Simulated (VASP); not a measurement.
Wanted: the native input for a VASP 6.6.1 run.

| Item | Value |
| --- | --- |
| Task | single point |
| Functional | HSE06 |
| Potentials or basis | VASP PAW PBE potentials, release 64 (K_sv, Bi_d, Al, F) |
| Cutoff | 520 eV |
| k mesh | 2 × 2 × 2 |
| Occupations | fermi-dirac, width 0.1 eV |
| Spin | no spin polarisation |
| Dipole correction | no |
| Grid for exact exchange (PRECFOCK) | Fast |
| Further INCAR settings | ALGO = Normal; EDIFF = 1e-06; NBANDS = 50 |
| Share of exact exchange | 0.25 |
| Screening parameter | 0.2079 1/Å |

The system is K2AlBiF6.

```
K Bi Al F
1.0
     0.00000    4.14817    4.14817
     4.14817    0.00000    4.14817
     4.14817    4.14817    0.00000
K Bi Al F
2 1 1 6
Cartesian
  2.0741 2.0741 2.0741
  6.2222 6.2222 6.2222
  4.1482 4.1482 4.1482
  0.0000 0.0000 0.0000
  1.8459 4.1482 4.1482
  4.1482 1.8459 4.1482
  6.4504 4.1482 4.1482
  4.1482 6.4504 4.1482
  4.1482 4.1482 1.8459
  4.1482 4.1482 6.4504
```

The input as run:

POSCAR

```
K2AlBiF6
1.0
    0.0000000000      4.1481660000      4.1481660000
    4.1481660000      0.0000000000      4.1481660000
    4.1481660000      4.1481660000      0.0000000000
K Bi Al F
2 1 1 6
Direct
    0.2500000000      0.2500000000      0.2500000000
    0.7500000000      0.7500000000      0.7500000000
    0.5000000000      0.5000000000      0.5000000000
    0.0000000000      0.0000000000      0.0000000000
    0.7775000000      0.2225000000      0.2225000000
    0.2225000000      0.7775000000      0.2225000000
    0.2225000000      0.7775000000      0.7775000000
    0.7775000000      0.2225000000      0.7775000000
    0.2225000000      0.2225000000      0.7775000000
    0.7775000000      0.7775000000      0.2225000000
```

INCAR.step1

```
SYSTEM = K2AlBiF6
PREC = Accurate
ENCUT = 520
EDIFF = 1E-5
ISMEAR = -1
SIGMA = 0.1
LREAL = .False.
LASPH = .True.
NELM = 120
ALGO = Normal
ISIF = 2
LWAVE = .True.
LCHARG = .False.
NBANDS = 50
GGA = PE
GGA_COMPAT = .False.
```

INCAR.step2

```
SYSTEM = K2AlBiF6
PREC = Accurate
ENCUT = 520
EDIFF = 1E-6
ISMEAR = -1
SIGMA = 0.1
LREAL = .False.
LASPH = .True.
NELM = 120
ALGO = Normal
ISIF = 2
LWAVE = .False.
LCHARG = .False.
GGA = PE
LHFCALC = .True.
HFSCREEN = 0.2079
PRECFOCK = Fast
NBANDS = 50
ISTART = 1
GGA_COMPAT = .False.
```

KPOINTS

```
regular mesh
0
Gamma
  2 2 2
  0 0 0
```

Potentials or basis: VASP PAW PBE potentials, release 64 (K_sv, Bi_d, Al, F).

Run with:

```console
$ cat potpaw_PBE.64/K_sv/POTCAR potpaw_PBE.64/Bi_d/POTCAR potpaw_PBE.64/Al/POTCAR potpaw_PBE.64/F/POTCAR > POTCAR
$ cp INCAR.step1 INCAR
$ mpirun -np 1 vasp_std > vasp.out
$ cp INCAR.step2 INCAR
$ mpirun -np 1 vasp_std > vasp.out
```

Results of the run:

The pressure is 14.5 GPa, the largest force is 2.143 eV/Å and the band gap on the k mesh is zero (bands 39 and 40 overlap by 0.37 eV).

Caveat: the k points lie up to 0.66 Å⁻¹ apart; the PAW data sets were made with another functional, which shifts forces and pressure a little; spin-orbit coupling is left out, which moves the levels of the heavy elements.

Wall time 7.2 min on 1 thread of AMD EPYC 7R13 Processor (Zen 3), with other jobs on the host, peak memory 0.43 GiB.
